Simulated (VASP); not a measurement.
Here is a VASP 6.6.1 calculation.

INCAR

```
PREC     = Accurate       # precision mode
ENCUT    = 500            # plane-wave cutoff, eV
EDIFF    = 1E-7           # SCF threshold, eV
ISMEAR   = 0              # smearing method
SIGMA    = 0.1            # smearing width, eV
LREAL    = F              # projectors in reciprocal space
LASPH    = T              # aspherical terms in the spheres
NELM     = 120            # most SCF steps
ALGO     = Normal         # electronic algorithm
ISIF     = 3              # what is computed and relaxed
LWAVE    = F              # write WAVECAR
LCHARG   = F              # write CHGCAR
GGA      = PE             # functional
IBRION   = 2              # ionic algorithm
NSW      = 90             # ionic steps
EDIFFG   = -0.04          # ionic threshold
GGA_COMPAT= F            
NELMIN   = 4
```

File KPOINTS:

```
Automatic mesh
0
Gamma
  6 6 6
```

POSCAR

```
Si
1.0
    0.0000000000      2.2528304500      3.8463311300
    2.1974021400      0.0000000000      3.8463311300
    2.1974021400      2.2528304500      0.0000000000
Si
3
Direct
    0.5000000000      0.5000000000      0.5000000000
    0.0000000000      0.5000000000      0.0000000000
    0.5000000000      0.0000000000      0.5000000000
```

Potentials or basis: VASP PAW PBE potentials, release 64 (Si).

Run with:

```console
$ cat potpaw_PBE.64/Si/POTCAR > POTCAR
$ mpirun -np 1 vasp_std > vasp.out
```

Q: Estimate the space group after relaxing (to 0.1 Å).

A: Fmmm (No. 69).

Q: What does it give for the band gap on the k mesh?

A: Zero (bands 6 and 7 overlap by 3.64 eV).

The path:
| step | energy change (eV) | largest force (eV/Å) | pressure (GPa) | volume (Å³) |
| --- | --- | --- | --- | --- |
| 1 | 0.0000 | 0.0000 | 57.90 | 38.08 |
| 2 | -1.3114 | 0.0000 | -11.81 | 69.28 |
| 3 | -2.0905 | 0.0000 | 0.02 | 53.38 |
| 4 | -2.0902 | 0.0000 | 0.56 | 53.04 |
| 5 | -2.0944 | 0.0000 | 0.34 | 53.18 |
| 6 | -2.0944 | 0.0000 | 0.31 | 53.20 |
| 7 | -2.0946 | 0.0000 | -0.08 | 53.45 |

Caveat: the volume moved by over 15 % at a fixed basis, so the end points are rough.

The PBE cell relaxation behind this (3 atoms in its input) took 84 s of wall time on one MPI rank of Intel Xeon (Emerald Rapids). The host was shared with other jobs.
